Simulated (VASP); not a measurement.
Wanted: the native input for a VASP 6.6.1 run.

```yaml
Task: single point
Functional: PBEsol
Potentials_or_basis: VASP PAW PBE potentials, release 64 (Co, Pt, O)
Cutoff: 520 eV
k_mesh: 12 × 12 × 2
Occupations: gaussian, width 0.1 eV
Spin: no spin polarisation
Dipole_correction: no
Further_INCAR_settings: ALGO = Normal; EDIFF = 1e-06; NBANDS = 58
```

The structure of CoPtO2 lies in POSCAR:

```
CoPtO2
1.0
    2.8101831228      0.0000000000      0.0000000000
   -1.4050915614      2.4336899736      0.0000000000
    0.7078647803      0.0000000000     17.6966195064
Co Pt O
3 3 6
Direct
    0.6666666667      0.3333333333      0.8333333333
    0.3333333333      0.6666666667      0.1666666667
    0.0000000000      0.0000000000      0.5000000000
    0.0000000000      0.0000000000      0.0000000000
    0.6666666667      0.3333333333      0.3333333333
    0.3333333333      0.6666666667      0.6666666667
   -0.0096414168     -0.0000327041      0.8877331321
    0.3429747501      0.6666993708      0.7789335345
    0.6570252499      0.3333006292      0.2210664655
    0.0096414168      0.0000327041      0.1122668679
    0.3236919166      0.6666339626      0.5543997988
    0.6763080834      0.3333660374      0.4456002012
```

This cell differs from its parent crystal: shear of c along a, cell held: +4.0 %, then relaxed in part.

One way to write it, as run:

INCAR

```
PREC     = Accurate       # precision mode
ENCUT    = 520            # plane-wave cutoff, eV
EDIFF    = 1E-6           # SCF threshold, eV
ISMEAR   = 0              # smearing method
SIGMA    = 0.1            # smearing width, eV
LREAL    = F              # projectors in reciprocal space
LASPH    = T              # aspherical terms in the spheres
NELM     = 60             # most SCF steps
ALGO     = Normal         # electronic algorithm
ISIF     = 2              # what is computed and relaxed
LWAVE    = F              # write WAVECAR
LCHARG   = F              # write CHGCAR
GGA      = PS             # functional
NBANDS   = 58             # bands
```

KPOINTS

```
regular mesh
0
Gamma
  12 12 2
```

Potentials or basis: VASP PAW PBE potentials, release 64 (Co, Pt, O).

The run is started by

```bash
$ cat potpaw_PBE.64/Co/POTCAR potpaw_PBE.64/Pt/POTCAR potpaw_PBE.64/O/POTCAR > POTCAR
$ mpirun -np 1 vasp_std > vasp.out
```

Results of the run:

```json
{
 "Pressure": "0.3 GPa",
 "Largest force": "0.010 eV/Å",
 "Band gap on the k mesh": "zero (an odd number of electrons rules out a gap without spin polarisation)"
}
```

Caveat: the cell differs from its parent crystal (shear of c along a, cell held: +4.0 %, then relaxed in part); the PAW data sets were made with another functional, which shifts forces and pressure a little; spin-orbit coupling is left out, which moves the levels of the heavy elements; an odd number of electrons without spin polarisation forces a metal; a magnetic or distorted state may lie lower; the run has no spin polarisation; semilocal functionals often make such compounds metallic where correlation or magnetic order opens a gap, which also shifts bond lengths.

Wall time 13 min on 1 thread of Intel(R) Xeon(R) 6975P-C (Granite Rapids), on a shared host, peak memory 0.86 GiB.
